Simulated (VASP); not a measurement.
# PbO2 (Fm-3m) in VASP: single point with PBEsol

Aim: the single point of PbO2 with PBEsol.

Program: VASP 6.6.1. These are calculated values, not measurements. Logs are shortened: lines on timing, memory, paths and dates and some standing lists are left out, and cuts for length are marked.

### 1 The cell of the first run

Symmetry: Fm-3m, No. 225, cubic system. Conventional cell: a = 5.179 Å, b = 5.179 Å, c = 5.179 Å, α = 90.00°, β = 90.00°, γ = 90.00°. Pb (site symmetry m-3m) has 8 O at 2.24 Å within 3.0 Å. Within 3.0 Å of O (site symmetry -43m) lie 4 Pb at 2.24 Å and 6 O at 2.59 Å.

### 2 Single point, PBEsol

The input, INCAR:

```
SYSTEM = PbO2
ALGO = Normal ; EDIFF = 1E-6
ENCUT = 600 ; GGA = PS
GGA_COMPAT = .False. ; ISIF = 2
ISMEAR = 0 ; LASPH = .True.
LCHARG = .False. ; LREAL = .False.
LWAVE = .False. ; NBANDS = 20
NELM = 120 ; PREC = Accurate
SIGMA = 0.05
```

The input, KPOINTS:

```
k-points
0
Gamma
  10 10 10
  0 0 0
```

The input, POSCAR:

```
PbO2
1.0
    0.0000000000      2.5893293548      2.5893293548
    2.5893293548      0.0000000000      2.5893293548
    2.5893293548      2.5893293548      0.0000000000
Pb O
1 2
Direct
    0.0000000000      0.0000000000      0.0000000000
    0.2500000000      0.2500000000      0.2500000000
    0.7500000000      0.7500000000      0.7500000000
```

Potentials or basis: VASP PAW PBE potentials, release 64 (Pb_d, O).

On the command line:

```bash
$ cat potpaw_PBE.64/Pb_d/POTCAR potpaw_PBE.64/O/POTCAR > POTCAR
$ mpirun -np 1 vasp_std > vasp.out
```

OUTCAR:

```text
SYSTEM = PbO2
   EDIFF = 1E-6
   ENCUT = 600
   GGA = PS
   ISIF = 2
   ISMEAR = 0
   LASPH = .True.
   LREAL = .False.
   NELM = 120
   PREC = Accurate

 ion  position               nearest neighbor table
   1  0.000  0.000  0.000-   3 2.24   3 2.24   2 2.24   2 2.24   3 2.24   2 2.24   3 2.24   2 2.24

   2  0.250  0.250  0.250-   1 2.24   1 2.24   1 2.24   1 2.24
   3  0.750  0.750  0.750-   1 2.24   1 2.24   1 2.24   1 2.24

  LATTYP: Found a face centered cubic cell.
 ALAT       =     5.1786587096

  Lattice vectors:

 A1 = (   0.0000000000,   2.5893293548,   2.5893293548)
 A2 = (   2.5893293548,   0.0000000000,   2.5893293548)
 A3 = (   2.5893293548,   2.5893293548,   0.0000000000)

Analysis of symmetry for initial positions (statically):
=====================================================================
 Subroutine PRICEL returns:
 Original cell was already a primitive cell.

 Routine SETGRP: Setting up the symmetry group for a
 face centered cubic supercell.

 Subroutine GETGRP returns: Found 48 space group operations
 (whereof 48 operations were pure point group operations)
 out of a pool of 48 trial point group operations.

The static configuration has the point symmetry O_h .

Analysis of symmetry for dynamics (positions and initial velocities):
=====================================================================
 Subroutine PRICEL returns:
 Original cell was already a primitive cell.

 Routine SETGRP: Setting up the symmetry group for a
 face centered cubic supercell.

 Subroutine GETGRP returns: Found 48 space group operations
 (whereof 48 operations were pure point group operations)
 out of a pool of 48 trial point group operations.

The dynamic configuration has the point symmetry O_h .

 Subroutine INISYM returns: Found 48 space group operations
 (whereof 48 operations are pure point group operations),
 and found     1 'primitive' translations

----------------------------------------------------------------------------------------

                                     Primitive cell

  volume of cell :      34.7210

  direct lattice vectors                    reciprocal lattice vectors
     0.000000000  2.589329355  2.589329355    -0.193100194  0.193100194  0.193100194
     2.589329355  0.000000000  2.589329355     0.193100194 -0.193100194  0.193100194
     2.589329355  2.589329355  0.000000000     0.193100194  0.193100194 -0.193100194

  length of vectors
     3.661864691  3.661864691  3.661864691     0.334459346  0.334459346  0.334459346

[... 77 lines left out ...]
   LNONCOLLINEAR =      F non collinear calculations
   LSORBIT =      F    spin-orbit coupling
   LASPH  =      T    aspherical Exc in radial PAW
   ENCUT  =  600.0 eV  44.10 Ry    6.64 a.u.   7.31  7.31  7.31*2*pi/ulx,y,z
   NELM   =    120;   NELMIN=  2; NELMDL= -5     # of ELM steps
   EDIFF  = 0.1E-05   stopping-criterion for ELM
   LREAL  =      F    real-space projection
   EDIFFG = 0.1E-04   stopping-criterion for IOM
   NSW    =      0    number of steps for IOM
   IBRION =     -1    ionic relax: 0-MD 1-quasi-New 2-CG
   NFREE  =      0    steps in history (QN), initial steepest desc. (CG)
   ISIF   =      2    stress and relaxation
   ISYM   =      2    0-nonsym 1-usesym 2-fastsym
   POTIM  = 0.5000    time-step for ionic-motion
   TEBEG  =    0.0;   TEEND  =   0.0 temperature during run
   PSTRESS=    0.0 pullay stress
   NELECT =      26.0000    total number of electrons
   NUPDOWN=      -1.0000    fix difference up-down
   EMIN   =  10.00;   EMAX   =-10.00  energy-range for DOS
   EFERMI =   0.00;   METHOD = LEGACY
   ISMEAR =     0;   SIGMA  =   0.05  broadening in eV -4-tet -1-fermi 0-gaus
   EFERMI_NEDOS =   21; number of points for ismear=-14 and -15
   IALGO  =     38    algorithm
   IMIX   =      4    mixing-type and parameters
     AMIX     =   0.40;   BMIX     =  1.00
     AMIX_MAG =   1.60;   BMIX_MAG =  1.00
  volume/ion in A,a.u.               =      11.57        78.10
  Fermi-wavevector in a.u.,A,eV,Ry     =   1.486627  2.809317 30.069686  2.210060
  Thomas-Fermi vector in A             =   2.599889
   LORBIT       =      0    0 simple, 1 ext, 2 COOP (PROOUT), +10 PAW based schemes
   GGA     = PS    functional components
   LHFCALC =     F    Hartree Fock is set to
   AEXX    =    0.0000 exact exchange contribution
   IVDW    =     0    specifies the selected vdW correction
   LEPSILON=     F    determine dielectric tensor
   LRPA    =     F    only Hartree local field effects (RPA)
 non-spin polarized calculation
 Gauss-broadening in eV      SIGMA  =   0.05
  energy-cutoff  :      600.00
  volume of cell :       34.72
 maximum number of plane-waves:      1185
 NGX is ok and might be reduce to    30

 number of electron      25.9999999 magnetization

 Free energy of the ion-electron system (eV)
  ---------------------------------------------------
  ext. energy  EPLUGINS =         0.00000000
  ---------------------------------------------------
  free energy    TOTEN  =       -16.64020216 eV

  energy without entropy =      -16.63956318  energy(sigma->0) =      -16.63988267

 E-fermi :   7.2234     XC(G=0): -12.1287

 val. band max:        7.1895804734   @ k =   0.1000   0.0000   0.0000
 cond. band min:       7.2261824744   @ k =   0.1000   0.1000   0.0000
 fundamental gap:      0.0366020010
 Fermi energy:         7.2234091042

 k-point     1 :       0.0000    0.0000    0.0000
  band No.  band energies     occupation
      1     -12.3745      2.00000
      2      -8.6322      2.00000
      3      -8.6322      2.00000
      4      -8.6322      2.00000
      5      -8.6100      2.00000
      6      -8.2098      2.00000
[... 541 lines left out ...]
     19      23.4665      0.00000
     20      26.0801      0.00000

 [... further k-points ...]
[... 5 lines left out ...]
  --------------------------------------------------------------------------------------
  -------------------------------------------------------------------------------------
  Total        3.6176259      3.6176259      3.6176259     -0.0000000     -0.0000000      0.0000000
  in kB      166.9330602    166.9330602    166.9330602     -0.0000000     -0.0000000      0.0000000
  external PRESSURE =     166.9330602 kB  Pullay stress =       0.0000000 kB

 VOLUME and BASIS-vectors are now :
 -----------------------------------------------------------------------------
  energy-cutoff  :      600.00
  volume of cell :       34.72
      direct lattice vectors                 reciprocal lattice vectors
     0.000000000  2.589329355  2.589329355    -0.193100194  0.193100194  0.193100194
     2.589329355  0.000000000  2.589329355     0.193100194 -0.193100194  0.193100194
     2.589329355  2.589329355  0.000000000     0.193100194  0.193100194 -0.193100194

 POSITION                                       TOTAL-FORCE (eV/Angst)
 -----------------------------------------------------------------------------------
      0.00000      0.00000      0.00000        -0.000000     -0.000000     -0.000000
      1.29466      1.29466      1.29466         0.000000     -0.000000     -0.000000
      3.88399      3.88399      3.88399        -0.000000      0.000000      0.000000
 -----------------------------------------------------------------------------------
    total drift:                                0.000000     -0.000000      0.000000

  FREE ENERGIE OF THE ION-ELECTRON SYSTEM (eV)
  ---------------------------------------------------
  free  energy   TOTEN  =       -16.6402021551 eV

  energy  without entropy=      -16.6395631839  energy(sigma->0) =      -16.63988267
```

OSZICAR:

```text
N       E                     dE             d eps       ncg     rms          rms(c)
DAV:   1     0.281745245720E+03    0.28175E+03   -0.15147E+04  1888   0.182E+03
DAV:   2     0.660671424848E+01   -0.27514E+03   -0.26095E+03  2016   0.461E+02
DAV:   3    -0.185567008245E+02   -0.25163E+02   -0.24753E+02  2240   0.142E+02
DAV:   4    -0.192668884313E+02   -0.71019E+00   -0.70947E+00  2128   0.232E+01
DAV:   5    -0.192874918457E+02   -0.20603E-01   -0.20602E-01  2548   0.415E+00    0.927E+00
DAV:   6    -0.166648003631E+02    0.26227E+01   -0.93187E+00  2836   0.442E+01    0.269E+00
DAV:   7    -0.166621892823E+02    0.26111E-02   -0.49727E-01  2084   0.661E+00    0.168E+00
DAV:   8    -0.166467162984E+02    0.15473E-01   -0.11388E-01  2288   0.371E+00    0.666E-01
DAV:   9    -0.166397194908E+02    0.69968E-02   -0.22138E-02  2736   0.208E+00    0.956E-02
DAV:  10    -0.166402109255E+02   -0.49143E-03   -0.24631E-03  2040   0.391E-01    0.524E-02
DAV:  11    -0.166402068824E+02    0.40431E-05   -0.36580E-05  2288   0.858E-02    0.276E-02
DAV:  12    -0.166402024367E+02    0.44457E-05   -0.23302E-05  2256   0.426E-02    0.760E-03
DAV:  13    -0.166402021551E+02    0.28160E-06   -0.22341E-06  2128   0.126E-02
   1 F= -.16640202E+02 E0= -.16639883E+02  d E =-.638971E-03
```

stdout:

```text
POSCAR found type information on POSCAR PbO
 POSCAR found :  2 types and       3 ions
 scaLAPACK will be used
 -----------------------------------------------------------------------------
|                                                                             |
|                                                                             |
|     You enforced a specific xc type in the INCAR file but a different       |
|     I HOPE YOU KNOW WHAT YOU ARE DOING!                                     |
|                                                                             |
 -----------------------------------------------------------------------------

 LDA part: xc-table for (Slater+PW92), standard interpolation
 POSCAR, INCAR and KPOINTS ok, starting setup
 FFT: planning ... GRIDC
 FFT: planning ... GRID_SOFT
 FFT: planning ... GRID
 WAVECAR not read
 entering main loop
```

It took 40 s on 1 thread of Intel Xeon (Emerald Rapids), shared host; peak memory 0.19 GiB.

What came out:

```
Free energy            : -16.6402 eV
Pressure               : 16.7 GPa
Band gap on the k mesh : zero (bands 13 and 14 overlap by 1.52 eV)
```

Levels at points of the mesh, in eV from the Fermi level:
| k point | band 11 | band 12 | band 13 | band 14 | band 15 | band 16 |
| --- | --- | --- | --- | --- | --- | --- |
| (0.00, 0.00, 0.00) | -1.74 | -1.49 | -1.49 | -1.49 | 7.19 | 7.19 |
| (0.50, 0.00, 0.00) | -3.35 | -1.60 | -1.60 | 3.41 | 7.46 | 10.41 |
| (0.50, 0.50, 0.00) | -0.37 | -0.15 | -0.15 | 2.21 | 6.96 | 9.51 |

Caveat: the cell stands under pressure; the PAW data sets were made with another functional, which shifts forces and pressure a little; spin-orbit coupling is left out, which moves the levels of the heavy elements.

The gap in the log of VASP goes by the Fermi energy; the results here count the filled bands.